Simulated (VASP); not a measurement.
Here is a VASP 6.6.1 calculation.

Contents of INCAR:

```
SYSTEM = Yb
ALGO = Normal
EDIFF = 1E-6
ENCUT = 520
GGA = PE
ISIF = 2
ISMEAR = -1
LASPH = .TRUE.
LCHARG = .TRUE.
LELF = .TRUE.
LREAL = .FALSE.
LVHAR = .TRUE.
LWAVE = .FALSE.
NBANDS = 43
NELM = 100
PREC = Accurate
SIGMA = 0.08
```

KPOINTS

```
k-points
0
G
  11 11 4
  0 0 0
```

The input POSCAR:

```
Yb
1.0
    0.0000000000      2.6115853807     -2.6115853807
   -2.6115853807      0.0000000000      2.6115853807
    5.2231707614      5.2231707614      5.2231707614
Yb
3
Direct
    0.0000000000      0.0000000000      0.0000000000
    0.3333333330      0.6666666670      0.3333333330
    0.6666666670      0.3333333330      0.6666666670
```

Potentials or basis: VASP PAW PBE potentials, release 64 (Yb).

Command:

```sh
$ cat potpaw_PBE.64/Yb/POTCAR > POTCAR
$ mpirun -np 1 vasp_std > vasp.out
```

**Question.** Estimate the pressure.

**Answer.** -0.4 GPa.

**Question.** Predict the band gap on the k mesh.

**Answer.** Zero (bands 36 and 37 overlap by 0.01 eV).

Caveat: spin-orbit coupling is left out, which moves the levels of the heavy elements. Spin polarisation is off, so any magnetic state and its effect on volume and gap are missing.

The PBE single point behind this (3 atoms in its input) took 5.9 min of wall time on one MPI rank of Intel Xeon 6975P-C (Granite Rapids). The host was shared with other jobs.
